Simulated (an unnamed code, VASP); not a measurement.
TiS2: VASP beside the unnamed code

The input INCAR:

```
SYSTEM = TiS2
PREC = Accurate ; ENCUT = 500
EDIFF = 1E-6 ; ISMEAR = -1
SIGMA = 0.02 ; LREAL = .FALSE.
LASPH = .TRUE. ; NELM = 120
ALGO = Normal ; ISIF = 2
LWAVE = .FALSE. ; LCHARG = .FALSE.
GGA = PE ; NBANDS = 19
GGA_COMPAT = .FALSE.
```

The input KPOINTS:

```
regular mesh
0
G
  12 12 4
  0 0 0
```

The input POSCAR:

```
TiS2
1.0
    3.6084164206      0.0000000001      0.0000000000
   -1.8042082104      3.1249802877      0.0000000000
    0.0000000000      0.0000000000      5.7387202085
Ti S
1 2
Direct
    0.0000000000      0.0000000000      0.0000000000
    0.3333333333      0.6666666667      0.2313471938
    0.6666666667      0.3333333333      0.7686528062
```

Input for the unnamed code:

```yaml
crystal:
  lattice:
    - [3.6084164206, 1.0e-10, 0.0]
    - [-1.8042082104, 3.1249802877, 0.0]
    - [0.0, 0.0, 5.7387202085]
  atoms:
    - { symbol: Ti, position: [0.0, 0.0, 0.0] }
    - { symbol: S, position: [0.3333333333, 0.6666666667, 0.2313471938] }
    - { symbol: S, position: [0.6666666667, 0.3333333333, 0.7686528062] }
kpoints:
  mp_grid: { grid: [12, 12, 4] }
  band_path:
    path:
      - [0.0, 0.0, 0.0]
      - [0.5, 0.0, 0.0]
      - [0.3333333333, 0.3333333333, 0.0]
      - [0.0, 0.0, 0.5]
      - [0.5, 0.0, 0.5]
      - [0.3333333333, 0.3333333333, 0.5]
      - [-0.088542, 0.041667, 0.0]
      - [0.0, 0.5, 0.5]
    npoints: 1
hamiltonian:
  xc: pbe
scf:
  occupations: { method: fermi_dirac, width: 0.02 }
  n_extra_bands: 4
output:
  forces: true
  stress: true
  eigenvalues: true
  write_density: true
  write_potential: true
  elf: true
  volumetric_format: npy
```

Change from the starting cell: biaxial_xy strain +5.8%.

Alike in both runs: task single point; functional PBE; k mesh 12 × 12 × 4; occupations fermi-dirac, width 0.02 eV; no spin polarisation.

```csv
,VASP,unnamed code
version,VASP 6.6.1,unnamed code
potentials or method,"VASP PAW PBE potentials, release 64 (Ti_sv, S)","plane waves, PAW"
plane-wave cutoff (eV),500,420
valence electrons in the cell,24,24
```

|  | VASP | unnamed code | unnamed code less VASP |
| --- | --- | --- | --- |
| pressure (GPa) | -4.2 | -4.1 | +0.03 |
| traceless stress, the component that is largest in VASP (GPa) | 5.32 | 5.28 | -0.042 |
| rms of the force components (eV/Å) | 0.021 | 0.017 | -0.0039 |

Atom by atom the forces differ by 0.004 eV/Å (rms over components).

Cost of the runs:

|  | VASP | unnamed code |
| --- | --- | --- |
| wall time | not given | 0.94 s |
| run on | 1 core | 4 threads |
| processor | Intel Xeon 8259CL | Intel Xeon Platinum 8559C (Emerald Rapids) |
| launch command | `mpirun -np 1 vasp_std > vasp.out` | `dft run input.yaml --threads 4 --pin off --max-ram 3686MiB --backend cpu --events-out ev --progress --plain --runs-dir out` |

Each time is that of a single run on a host shared with other jobs, which can slow it. A time includes anything else that the run computed. The unnamed code was a development build. These times show the scale of the cost.
